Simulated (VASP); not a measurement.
# MgTl (R-3m) in VASP: further runs

MgTl is run at these levels: LDA; tasks: single point.

All numbers are computed with VASP 6.6.1; they aren't measurements. Logs are shortened: lines on timing, memory, paths and dates and some standing lists are left out, and cuts for length are marked.

**1. The cell of the first run**

Symmetry: R-3m, No. 166, trigonal system. Conventional cell: a = 5.166 Å, b = 5.166 Å, c = 6.233 Å, α = 90.00°, β = 90.00°, γ = 120.00°. Within 4.1 Å of Mg (site symmetry -3m) lie 8 Tl at 3.12 to 3.16 Å and 6 Mg at 3.64 Å. Tl (site symmetry -3m) has 8 Mg at 3.12 to 3.16 Å and 6 Tl at 3.64 Å within 4.1 Å.

**2. Single point, LDA (equal xy, yz and zx shear strains of -1 %)**

Input file INCAR:

```
PREC = Accurate ; ENCUT = 600
EDIFF = 1E-6 ; ISMEAR = -1
SIGMA = 0.05 ; LREAL = False
LASPH = True ; NELM = 120
ALGO = Normal ; ISIF = 2
LWAVE = False ; LCHARG = False
GGA = CA ; NBANDS = 14
GGA_COMPAT = False
```

Input file KPOINTS:

```
Automatic mesh
0
Gamma
  9 9 9
```

Input file POSCAR:

```
MgTl
1.0
    3.6350000000     -0.0181750000     -0.0181750000
   -0.0181750000      3.6350000000     -0.0181750000
   -0.0181750000     -0.0181750000      3.6350000000
Mg Tl
1 1
Direct
    0.0000000000      0.0000000000      0.0000000000
    0.5000000000      0.5000000000      0.5000000000
```

Potentials or basis: VASP PAW LDA potentials, release 64 (Mg, Tl_d).

Launch:

```sh
$ cat potpaw_LDA.64/Mg/POTCAR potpaw_LDA.64/Tl_d/POTCAR > POTCAR
$ mpirun -np 1 vasp_std > vasp.out
```

OUTCAR:

```text
PREC = Accurate
   ENCUT = 600
   EDIFF = 1E-6
   ISMEAR = -1
   LREAL = False
   LASPH = True
   NELM = 120
   ISIF = 2
   GGA = CA

 ion  position               nearest neighbor table
   1  0.000  0.000  0.000-   2 3.12   2 3.12   2 3.16   2 3.16   2 3.16   2 3.16   2 3.16   2 3.16

   2  0.500  0.500  0.500-   1 3.12   1 3.12   1 3.16   1 3.16   1 3.16   1 3.16   1 3.16   1 3.16

  LATTYP: Found a trigonal (rhomboedric) cell.
 ALAT       =     3.6350908739
 COS(alpha) =    -0.0099745013

  Lattice vectors:

 A1 = (   3.6350000000,  -0.0181750000,  -0.0181750000)
 A2 = (  -0.0181750000,   3.6350000000,  -0.0181750000)
 A3 = (  -0.0181750000,  -0.0181750000,   3.6350000000)

Analysis of symmetry for initial positions (statically):
=====================================================================
 Subroutine PRICEL returns:
 Original cell was already a primitive cell.

 Routine SETGRP: Setting up the symmetry group for a
 trigonal (rhombohedral) supercell.

 Subroutine GETGRP returns: Found 12 space group operations
 (whereof 12 operations were pure point group operations)
 out of a pool of 12 trial point group operations.

The static configuration has the point symmetry D_3d.

Analysis of symmetry for dynamics (positions and initial velocities):
=====================================================================
 Subroutine PRICEL returns:
 Original cell was already a primitive cell.

 Routine SETGRP: Setting up the symmetry group for a
 trigonal (rhombohedral) supercell.

 Subroutine GETGRP returns: Found 12 space group operations
 (whereof 12 operations were pure point group operations)
 out of a pool of 12 trial point group operations.

The dynamic configuration has the point symmetry D_3d.

 Subroutine INISYM returns: Found 12 space group operations
 (whereof 12 operations are pure point group operations),
 and found     1 'primitive' translations

----------------------------------------------------------------------------------------

                                     Primitive cell

  volume of cell :      48.0265

  direct lattice vectors                    reciprocal lattice vectors
     3.635000000 -0.018175000 -0.018175000     0.275116989  0.001382497  0.001382497
    -0.018175000  3.635000000 -0.018175000     0.001382497  0.275116989  0.001382497
    -0.018175000 -0.018175000  3.635000000     0.001382497  0.001382497  0.275116989

[... 86 lines left out ...]
   NSW    =      0    number of steps for IOM
   IBRION =     -1    ionic relax: 0-MD 1-quasi-New 2-CG
   NFREE  =      0    steps in history (QN), initial steepest desc. (CG)
   ISIF   =      2    stress and relaxation
   ISYM   =      2    0-nonsym 1-usesym 2-fastsym
   POTIM  = 0.5000    time-step for ionic-motion
   TEBEG  =    0.0;   TEEND  =   0.0 temperature during run
   PSTRESS=    0.0 pullay stress
   NELECT =      15.0000    total number of electrons
   NUPDOWN=      -1.0000    fix difference up-down
   EMIN   =  10.00;   EMAX   =-10.00  energy-range for DOS
   EFERMI =   0.00;   METHOD = LEGACY
   ISMEAR =    -1;   SIGMA  =   0.05  broadening in eV -4-tet -1-fermi 0-gaus
   EFERMI_NEDOS =   21; number of points for ismear=-14 and -15
   IALGO  =     38    algorithm
   IMIX   =      4    mixing-type and parameters
     AMIX     =   0.40;   BMIX     =  1.00
     AMIX_MAG =   1.60;   BMIX_MAG =  1.00
  volume/ion in A,a.u.               =      24.01       162.05
  Fermi-wavevector in a.u.,A,eV,Ry     =   1.110738  2.098991 16.786045  1.233739
  Thomas-Fermi vector in A             =   2.247293
   LORBIT       =      0    0 simple, 1 ext, 2 COOP (PROOUT), +10 PAW based schemes
   GGA     = CA    functional components
   LHFCALC =     F    Hartree Fock is set to
   AEXX    =    0.0000 exact exchange contribution
   IVDW    =     0    specifies the selected vdW correction
   LEPSILON=     F    determine dielectric tensor
   LRPA    =     F    only Hartree local field effects (RPA)
 non-spin polarized calculation
  energy-cutoff  :      600.00
  volume of cell :       48.03
 maximum number of plane-waves:      1620
 NGX is ok and might be reduce to    30

 number of electron      14.9999998 magnetization

 Free energy of the ion-electron system (eV)
  ---------------------------------------------------
  ext. energy  EPLUGINS =         0.00000000
  ---------------------------------------------------
  free energy    TOTEN  =        -5.05268441 eV

  energy without entropy =       -5.04437956  energy(sigma->0) =       -5.04853198

 E-fermi :   5.4088     XC(G=0):  -9.9789

 val. band max:        5.3881277413   @ k =   0.3333   0.2222   0.1111
 cond. band min:       5.4200759034   @ k =  -0.2222  -0.3333   0.1111
 fundamental gap:      0.0319481622
 Fermi energy:         5.4088104387

 k-point     1 :       0.0000    0.0000    0.0000
  band No.  band energies     occupation
      1      -6.4074      2.00000
      2      -6.4074      2.00000
      3      -6.0629      2.00000
      4      -6.0521      2.00000
      5      -6.0521      2.00000
      6      -4.2337      2.00000
      7       7.6930      0.00000
      8       7.7964      0.00000
      9       7.7964      0.00000
     10       8.6999      0.00000
     11      10.7228      0.00000
     12      10.7228      0.00000
     13      18.6540      0.00000
     14      18.6540      0.00000
[... 377 lines left out ...]
      1      -6.4019      2.00000
      2      -6.2567      2.00000
      3      -6.1662      2.00000
      4      -6.1616      2.00000
      5      -5.8794      2.00000
      6      -0.3939      2.00000
      7       2.8338      2.00000
      8       2.8597      2.00000
      9       5.5393      0.13694
     10      12.1853      0.00000
     11      13.3282      0.00000
     12      13.7450      0.00000
     13      14.1064      0.00000
     14      15.5445      0.00000

 [... further k-points ...]
[... 5 lines left out ...]
  --------------------------------------------------------------------------------------
  -------------------------------------------------------------------------------------
  Total       -0.8004712     -0.8004712     -0.8004712     -0.0153642     -0.0153642     -0.0153642
  in kB      -26.7039654    -26.7039654    -26.7039654     -0.5125535     -0.5125535     -0.5125535
  external PRESSURE =     -26.7039654 kB  Pullay stress =       0.0000000 kB

 VOLUME and BASIS-vectors are now :
 -----------------------------------------------------------------------------
  energy-cutoff  :      600.00
  volume of cell :       48.03
      direct lattice vectors                 reciprocal lattice vectors
     3.635000000 -0.018175000 -0.018175000     0.275116989  0.001382497  0.001382497
    -0.018175000  3.635000000 -0.018175000     0.001382497  0.275116989  0.001382497
    -0.018175000 -0.018175000  3.635000000     0.001382497  0.001382497  0.275116989

 POSITION                                       TOTAL-FORCE (eV/Angst)
 -----------------------------------------------------------------------------------
      0.00000      0.00000      0.00000         0.000000      0.000000      0.000000
      1.79933      1.79933      1.79932        -0.000000     -0.000000      0.000000
 -----------------------------------------------------------------------------------
    total drift:                                0.000000      0.000000      0.000000

  FREE ENERGIE OF THE ION-ELECTRON SYSTEM (eV)
  ---------------------------------------------------
  free  energy   TOTEN  =        -5.0526844084 eV

  energy  without entropy=       -5.0443795568  energy(sigma->0) =       -5.04853198
```

OSZICAR:

```text
N       E                     dE             d eps       ncg     rms          rms(c)
DAV:   1     0.621324260388E+02    0.62132E+02   -0.78382E+03  2444   0.102E+03
DAV:   2    -0.403534406338E+01   -0.66168E+02   -0.63551E+02  2770   0.211E+02
DAV:   3    -0.515878648190E+01   -0.11234E+01   -0.11200E+01  3022   0.240E+01
DAV:   4    -0.516470653160E+01   -0.59200E-02   -0.59197E-02  2890   0.194E+00
DAV:   5    -0.516478265524E+01   -0.76124E-04   -0.76123E-04  3112   0.216E-01    0.255E+00
DAV:   6    -0.508683410656E+01    0.77949E-01   -0.59991E-02  2776   0.204E+00    0.172E+00
DAV:   7    -0.505408023793E+01    0.32754E-01   -0.36163E-02  2920   0.150E+00    0.606E-01
DAV:   8    -0.505275396313E+01    0.13263E-02   -0.30918E-03  3100   0.380E-01    0.609E-02
DAV:   9    -0.505268769850E+01    0.66265E-04   -0.17582E-04  2782   0.819E-02    0.180E-02
DAV:  10    -0.505268445716E+01    0.32413E-05   -0.68210E-06  3022   0.166E-02    0.600E-03
DAV:  11    -0.505268440841E+01    0.48751E-07   -0.29295E-07  1916   0.384E-03
   1 F= -.50526844E+01 E0= -.50485320E+01  d E =-.830485E-02
```

stdout:

```text
POSCAR found type information on POSCAR MgTl
 POSCAR found :  2 types and       2 ions
 scaLAPACK will be used
 LDA part: xc-table for (Slater(with rela. corr.)+CA(PZ))
 , standard interpolation
 POSCAR, INCAR and KPOINTS ok, starting setup
 FFT: planning ... GRIDC
 FFT: planning ... GRID_SOFT
 FFT: planning ... GRID
 WAVECAR not read
 entering main loop
```

It took 54 s on 1 thread of Intel Xeon (Emerald Rapids), shared host; peak memory 0.21 GiB.

Results:

```yaml
Free_energy: -5.0527 eV
Pressure: -2.7 GPa
Band_gap_on_the_k_mesh: zero (an odd number of electrons rules out a gap without spin polarisation)
```

Stress tensor (GPa, compression positive):
```
-2.67 -0.05 -0.05
-0.05 -2.67 -0.05
-0.05 -0.05 -2.67
```

Caveat: the cell differs from its parent crystal (equal xy, yz and zx shear strains of -1 %); spin-orbit coupling is left out, which moves the levels of the heavy elements.

**3. Single point, LDA (equal xy, yz and zx shear strains of +2 %)**

Input file INCAR:

```
PREC     = Accurate       # precision mode
ENCUT    = 600            # plane-wave cutoff, eV
EDIFF    = 1E-6           # SCF threshold, eV
ISMEAR   = -1             # smearing method
SIGMA    = 0.05           # smearing width, eV
LREAL    = False          # projectors in reciprocal space
LASPH    = True           # aspherical terms in the spheres
NELM     = 120            # most SCF steps
ALGO     = Normal         # electronic algorithm
ISIF     = 2              # what is computed and relaxed
LWAVE    = False          # write WAVECAR
LCHARG   = True           # write CHGCAR
GGA      = CA             # functional
LELF     = True           # ELF
LVHAR    = True         
NBANDS   = 14             # bands
GGA_COMPAT= False
```

KPOINTS is that of step 2.

Input file POSCAR:

```
MgTl
1.0
    3.6350000000      0.0363500000      0.0363500000
    0.0363500000      3.6350000000      0.0363500000
    0.0363500000      0.0363500000      3.6350000000
Mg Tl
1 1
Direct
    0.0000000000      0.0000000000      0.0000000000
    0.5000000000      0.5000000000      0.5000000000
```

Potentials or basis: VASP PAW LDA potentials, release 64 (Mg, Tl_d).

Launch:

```sh
$ cat potpaw_LDA.64/Mg/POTCAR potpaw_LDA.64/Tl_d/POTCAR > POTCAR
$ mpirun -np 1 vasp_std > vasp.out
```

Wall time 44 s (1 thread of Intel Xeon (Emerald Rapids), shared host); peak memory 0.21 GiB.

The run converged. Its results:

* Free energy: -5.0538 eV
* Pressure: -2.7 GPa
* Band gap on the k mesh: zero (an odd number of electrons rules out a gap without spin polarisation)

Stress tensor (GPa, compression positive):
```
-2.67  0.09  0.09
 0.09 -2.67  0.09
 0.09  0.09 -2.67
```

Levels at points of the mesh, in eV from the Fermi level:
```csv
k point,band 4,band 5,band 6,band 7,band 8,band 9,band 10,band 11
"(0.00, 0.00, 0.00)",-11.48,-11.46,-9.65,2.28,2.28,2.48,3.29,5.31
```

Caveat: the cell differs from its parent crystal (equal xy, yz and zx shear strains of +2 %); spin-orbit coupling is left out, which moves the levels of the heavy elements.

The gap in the log of VASP goes by the Fermi energy; the results here count the filled bands.